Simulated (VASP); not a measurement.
# Sb in VASP: single point with PBEsol+D4

Aim: the single point of Sb with PBEsol+D4.

Everything below comes from runs of VASP 6.6.1. Logs are shortened: lines on timing, memory, paths and dates and some standing lists are left out, and cuts for length are marked.

**1. The cell of the first run**

The cell holds a slab with vacuum, 2 atoms: a = 4.014 Å, b = 4.014 Å, c = 25.210 Å, α = 90.00°, β = 90.00°, γ = 120.00°.

**2. Single point, PBEsol+D4**

INCAR reads:

```
SYSTEM = Sb
ALGO = Normal ; DIPOL = 0.5 0.5 0.662
EDIFF = 1E-6 ; ENCUT = 400
GGA = PS ; GGA_COMPAT = .FALSE.
IDIPOL = 3 ; ISIF = 2
ISMEAR = 0 ; IVDW = 13
LASPH = .TRUE. ; LCHARG = .FALSE.
LDIPOL = .TRUE. ; LREAL = .FALSE.
LWAVE = .FALSE. ; NBANDS = 12
NELM = 120 ; NELMDL = -8
PREC = Accurate ; SIGMA = 0.04
```

KPOINTS reads:

```
k-points
0
G
  12 12 1
  0 0 0
```

POSCAR reads:

```
Sb
1.0
    4.0136002013      0.0000000000      0.0000000000
   -2.0068001007      3.4758797349      0.0000000000
    0.0000000000      0.0000000000     25.2100000000
Sb
2
Direct
    0.3333333333      0.6666666667      0.6291526394
    0.6666666667      0.3333333333      0.6943166091
```

Potentials or basis: VASP PAW PBE potentials, release 64 (Sb).

Launch:

```
$ cat potpaw_PBE.64/Sb/POTCAR > POTCAR
$ mpirun -np 1 vasp_std > vasp.out
```

OUTCAR:

```text
SYSTEM = Sb
   EDIFF = 1E-6
   ENCUT = 400
   GGA = PS
   ISIF = 2
   ISMEAR = 0
   IVDW = 13
   LASPH = .TRUE.
   LREAL = .FALSE.
   NELM = 120
   NELMDL = -8
   PREC = Accurate

 ion  position               nearest neighbor table
   1  0.333  0.667  0.629-   2 2.84   2 2.84   2 2.84
   2  0.667  0.333  0.694-   1 2.84   1 2.84   1 2.84

  LATTYP: Found a hexagonal cell.
 ALAT       =     4.0136002013
 C/A-ratio  =     6.2811437950

  Lattice vectors:

 A1 = (   4.0136002013,   0.0000000000,   0.0000000000)
 A2 = (  -2.0068001007,   3.4758797349,   0.0000000000)
 A3 = (   0.0000000000,   0.0000000000,  25.2100000000)

Analysis of symmetry for initial positions (statically):
=====================================================================
 Subroutine PRICEL returns:
 Original cell was already a primitive cell.

 Routine SETGRP: Setting up the symmetry group for a
 hexagonal supercell.

 Subroutine GETGRP returns: Found 12 space group operations
 (whereof  6 operations were pure point group operations)
 out of a pool of 24 trial point group operations.

The static configuration has the point symmetry C_3v.
 The point group associated with its full space group is D_3d.

Analysis of symmetry for dynamics (positions and initial velocities):
=====================================================================
 Subroutine PRICEL returns:
 Original cell was already a primitive cell.

 Routine SETGRP: Setting up the symmetry group for a
 hexagonal supercell.

 Subroutine GETGRP returns: Found 12 space group operations
 (whereof  6 operations were pure point group operations)
 out of a pool of 24 trial point group operations.

The dynamic configuration has the point symmetry C_3v.
 The point group associated with its full space group is D_3d.

 Subroutine INISYM returns: Found 12 space group operations
 (whereof  6 operations are pure point group operations),
 and found     1 'primitive' translations

----------------------------------------------------------------------------------------

                                     Primitive cell

  volume of cell :     351.6995

  direct lattice vectors                    reciprocal lattice vectors
     4.013600201  0.000000000  0.000000000     0.249152868  0.143848475  0.000000000
    -2.006800101  3.475879735  0.000000000     0.000000000  0.287696950  0.000000000
     0.000000000  0.000000000 25.210000000     0.000000000  0.000000000  0.039666799

  length of vectors
     4.013600201  4.013600201 25.210000000     0.287696950  0.287696950  0.039666799

  position of ions in fractional coordinates (direct lattice)
     0.333333333  0.666666667  0.629152639
     0.666666667  0.333333333  0.694316609

  ion indices of the primitive-cell ions
   primitive index   ion index
                 1           1
                 2           2

----------------------------------------------------------------------------------------

 KPOINTS: k-points

Automatic generation of k-mesh.
 Grid dimensions read from file:
 generate k-points for:   12   12    1

 Generating k-lattice:

  Cartesian coordinates                     Fractional coordinates (reciprocal lattice)
     0.020762739  0.011987373  0.000000000     0.083333333 -0.000000000  0.000000000
     0.000000000  0.023974746  0.000000000     0.000000000  0.083333333  0.000000000
     0.000000000  0.000000000  0.039666799     0.000000000  0.000000000  1.000000000

  Length of vectors
     0.023974746  0.023974746  0.039666799

  Shift w.r.t. Gamma in fractional coordinates (k-lattice)
     0.000000000  0.000000000  0.000000000

 Subroutine IBZKPT returns following result:
 ===========================================

 Found     19 irreducible k-points:

 Following reciprocal coordinates:
            Coordinates               Weight
  0.000000  0.000000  0.000000      1.000000
  0.083333  0.000000  0.000000      6.000000
  0.166667  0.000000  0.000000      6.000000
  0.250000  0.000000  0.000000      6.000000
  0.333333  0.000000  0.000000      6.000000
  0.416667  0.000000  0.000000      6.000000
[... 11 lines left out ...]
  0.333333  0.250000  0.000000     12.000000
  0.333333  0.333333  0.000000      2.000000
   k-points           NKPTS =     19   k-points in BZ     NKDIM =     19   number of bands    NBANDS=     12
   number of dos      NEDOS =    301   number of ions     NIONS =      2
   total plane-waves  NPLWV = 131712
   dimension x,y,z NGX =    28 NGY =   28 NGZ =  168
   dimension x,y,z NGXF=    56 NGYF=   56 NGZF=  336
   ions per type =               2
   NGX,Y,Z   is equivalent  to a cutoff of  11.60, 11.60, 11.08 a.u.
   NGXF,Y,Z  is equivalent  to a cutoff of  23.20, 23.20, 22.16 a.u.
 SYSTEM =  Sb
   PREC   = accura    normal or accurate (medium, high low for compatibility)
   ISTART =      0    job   : 0-new  1-cont  2-samecut
   ICHARG =      2    charge: 1-file 2-atom 10-const
   ISPIN  =      1    spin polarized calculation?
   LNONCOLLINEAR =      F non collinear calculations
   LSORBIT =      F    spin-orbit coupling
   LASPH  =      T    aspherical Exc in radial PAW
   ENCUT  =  400.0 eV  29.40 Ry    5.42 a.u.   6.55  6.55 41.11*2*pi/ulx,y,z
   NELM   =    120;   NELMIN=  2; NELMDL= -8     # of ELM steps
   EDIFF  = 0.1E-05   stopping-criterion for ELM
   LREAL  =      F    real-space projection
   EDIFFG = 0.1E-04   stopping-criterion for IOM
   NSW    =      0    number of steps for IOM
   IBRION =     -1    ionic relax: 0-MD 1-quasi-New 2-CG
   NFREE  =      0    steps in history (QN), initial steepest desc. (CG)
   ISIF   =      2    stress and relaxation
   ISYM   =      2    0-nonsym 1-usesym 2-fastsym
   POTIM  = 0.5000    time-step for ionic-motion
   TEBEG  =    0.0;   TEEND  =   0.0 temperature during run
   PSTRESS=    0.0 pullay stress
   NELECT =      10.0000    total number of electrons
   NUPDOWN=      -1.0000    fix difference up-down
   EMIN   =  10.00;   EMAX   =-10.00  energy-range for DOS
   EFERMI =   0.00;   METHOD = LEGACY
   ISMEAR =     0;   SIGMA  =   0.04  broadening in eV -4-tet -1-fermi 0-gaus
   EFERMI_NEDOS =   21; number of points for ismear=-14 and -15
   IALGO  =     38    algorithm
   IMIX   =      4    mixing-type and parameters
     AMIX     =   0.40;   BMIX     =  1.00
     AMIX_MAG =   1.60;   BMIX_MAG =  1.00
  volume/ion in A,a.u.               =     175.85      1186.69
  Fermi-wavevector in a.u.,A,eV,Ry     =   0.499671  0.944242  3.396984  0.249671
  Thomas-Fermi vector in A             =   1.507287
   LORBIT       =      0    0 simple, 1 ext, 2 COOP (PROOUT), +10 PAW based schemes
   GGA     = PS    functional components
   LHFCALC =     F    Hartree Fock is set to
   AEXX    =    0.0000 exact exchange contribution
   IVDW    =    13    specifies the selected vdW correction
   LEPSILON=     F    determine dielectric tensor
   LRPA    =     F    only Hartree local field effects (RPA)
 non-spin polarized calculation
 Gauss-broadening in eV      SIGMA  =   0.04
  energy-cutoff  :      400.00
  volume of cell :      351.70
 maximum number of plane-waves:      6479
 NGX is ok and might be reduce to    28

 number of electron      10.0000000 magnetization

 dipolmoment           0.000000      0.000000     -0.000000 electrons x Angstroem

 number of electron       9.9999999 magnetization

 dipolmoment           0.000000      0.000000      0.000002 electrons x Angstroem

 Free energy of the ion-electron system (eV)
  ---------------------------------------------------
  ext. energy  EPLUGINS =         0.00000000
  ---------------------------------------------------
  free energy    TOTEN  =        -8.73189552 eV

  energy without entropy =       -8.73189552  energy(sigma->0) =       -8.73189552

 E-fermi :  -2.5465     XC(G=0):  -2.1883

 val. band max:       -2.7795422424   @ k =   0.0000   0.0000   0.0000
 cond. band min:      -1.6960814133   @ k =   0.3333   0.0000   0.0000
 fundamental gap:      1.0834608292
 Fermi energy:        -2.5464929128

 k-point     1 :       0.0000    0.0000    0.0000
  band No.  band energies     occupation
      1     -14.5817      2.00000
      2      -9.3291      2.00000
      3      -3.6800      2.00000
      4      -2.7795      2.00000
      5      -2.7795      2.00000
      6      -1.0777      0.00000
      7       0.0527      0.00000
      8       0.0527      0.00000
      9       1.4370      0.00000
     10       1.7167      0.00000
     11       2.1797      0.00000
     12       2.4912      0.00000

 k-point     2 :       0.0833    0.0000    0.0000
  band No.  band energies     occupation
      1     -14.5018      2.00000
      2      -9.3126      2.00000
      3      -3.6374      2.00000
      4      -3.5807      2.00000
      5      -2.9719      2.00000
      6      -0.6060      0.00000
      7      -0.0126      0.00000
      8       0.2349      0.00000
      9       1.5499      0.00000
     10       1.8024      0.00000
     11       2.2635      0.00000
     12       2.5808      0.00000

 k-point     3 :       0.1667    0.0000    0.0000
  band No.  band energies     occupation
      1     -14.2647      2.00000
      2      -9.2988      2.00000
      3      -4.7774      2.00000
      4      -3.5406      2.00000
      5      -3.3926      2.00000
      6      -1.0570      0.00000
      7       0.5743      0.00000
      8       0.6358      0.00000
      9       1.8073      0.00000
     10       2.0650      0.00000
     11       2.5040      0.00000
     12       2.8306      0.00000

 k-point     4 :       0.2500    0.0000    0.0000
  band No.  band energies     occupation
      1     -13.8788      2.00000
      2      -9.4130      2.00000
      3      -5.7252      2.00000
      4      -3.8333      2.00000
      5      -3.5210      2.00000
      6      -1.5755      0.00000
      7       0.6673      0.00000
      8       0.7896      0.00000
      9       2.0495      0.00000
     10       2.4647      0.00000
     11       2.8953      0.00000
     12       3.2063      0.00000

 k-point     5 :       0.3333    0.0000    0.0000
  band No.  band energies     occupation
      1     -13.3669      2.00000
      2      -9.8199      2.00000
      3      -6.1667      2.00000
      4      -4.1899      2.00000
      5      -3.7950      2.00000
      6      -1.6961      0.00000
      7       0.1626      0.00000
      8       0.8316      0.00000
      9       2.5316      0.00000
     10       2.6753      0.00000
     11       3.3084      0.00000
     12       3.7156      0.00000
[... 153 lines left out ...]
      1     -12.2298      2.00000
      2     -10.9229      2.00000
      3      -6.2358      2.00000
      4      -5.1422      2.00000
      5      -4.4941      2.00000
      6      -0.9635      0.00000
      7       0.1412      0.00000
      8       0.3780      0.00000
      9       2.5519      0.00000
     10       4.3816      0.00000
     11       4.5838      0.00000
     12       4.6864      0.00000

 k-point    17 :       0.2500    0.2500    0.0000
  band No.  band energies     occupation
      1     -12.6057      2.00000
      2     -10.4636      2.00000
      3      -6.1553      2.00000
      4      -5.6121      2.00000
      5      -4.0252      2.00000
      6      -1.0028      0.00000
      7      -0.1795      0.00000
      8       1.1698      0.00000
      9       3.3389      0.00000
     10       3.5644      0.00000
     11       3.9978      0.00000
     12       4.0134      0.00000

 k-point    18 :       0.3333    0.2500    0.0000
  band No.  band energies     occupation
      1     -12.0564      2.00000
      2     -11.0079      2.00000
      3      -6.5139      2.00000
      4      -5.2087      2.00000
      5      -4.4497      2.00000
      6      -1.3534      0.00000
      7       0.3171      0.00000
      8       0.9018      0.00000
      9       3.4527      0.00000
     10       3.9869      0.00000
     11       4.3716      0.00000
     12       4.8063      0.00000

 k-point    19 :       0.3333    0.3333    0.0000
  band No.  band energies     occupation
      1     -11.5170      2.00000
      2     -11.5170      2.00000
      3      -6.7077      2.00000
      4      -4.8152      2.00000
      5      -4.8152      2.00000
      6      -1.5805      0.00000
      7       0.7347      0.00000
      8       0.7347      0.00000
      9       3.7348      0.00000
     10       4.6455      0.00000
     11       4.6455      0.00000
     12       5.0266      0.00000

------------------------ aborting loop because EDIFF is reached ----------------------------------------

 vacuum level on the upper side and lower side of the slab       (xc-potential included)        -0.006        -0.006

  DFT-D4 for vdW energy calculation

  Edisp (eV):   -0.26854

  FORCE on cell =-STRESS in cart. coord.  units (eV):
  Direction    XX          YY          ZZ          XY          YZ          ZX
  --------------------------------------------------------------------------------------
  -------------------------------------------------------------------------------------
  Total       0.09209     0.09209     0.21275    -0.00000     0.00000     0.00000
  in kB       0.41951     0.41951     0.96919    -0.00000     0.00000     0.00000
  external pressure =        0.60 kB  Pullay stress =        0.00 kB

 VOLUME and BASIS-vectors are now :
 -----------------------------------------------------------------------------
  energy-cutoff  :      400.00
  volume of cell :      351.70
      direct lattice vectors                 reciprocal lattice vectors
     4.013600201  0.000000000  0.000000000     0.249152868  0.143848475  0.000000000
    -2.006800101  3.475879735  0.000000000     0.000000000  0.287696950  0.000000000
     0.000000000  0.000000000 25.210000000     0.000000000  0.000000000  0.039666799

 POSITION                                       TOTAL-FORCE (eV/Angst)
 -----------------------------------------------------------------------------------
     -0.00000      2.31725     15.86094        -0.000000      0.000000     -0.131148
      2.00680      1.15863     17.50372         0.000000     -0.000000      0.131148
 -----------------------------------------------------------------------------------
    total drift:                                0.000000     -0.000000      0.000012

  FREE ENERGIE OF THE ION-ELECTRON SYSTEM (eV)
  ---------------------------------------------------
  free  energy   TOTEN  =        -9.0004308089 eV

  energy  without entropy=       -9.0004308089  energy(sigma->0) =       -9.00043081

 vacuum level on the upper side and lower side of the slab         1.939         1.940
```

It took 2.2 min on 1 thread of Intel Xeon (Emerald Rapids), shared host; peak memory 0.34 GiB.

Results:

- Free energy: -9.0004 eV
- Largest force: 0.131 eV/Å
- Band gap on the k mesh: 1.08 eV (least direct gap 1.70 eV)
- Dispersion energy per atom: -0.134 eV

Forces on the atoms (eV/Å):
```
Sb   0.000  0.000 -0.131
Sb   0.000  0.000  0.131
```

Levels at points of the mesh, in eV from the valence-band top:
```tsv
k point	band 3	band 4	band 5	band 6	band 7	band 8
(0.00, 0.00, 0.00)	-0.90	0.00	0.00	1.70	2.83	2.83
(0.50, 0.00, 0.00)	-3.26	-1.74	-1.71	1.49	2.23	3.56
```

Caveat: the PAW data sets were made with another functional, which shifts forces and pressure a little; spin-orbit coupling is left out, which moves the levels of the heavy elements.
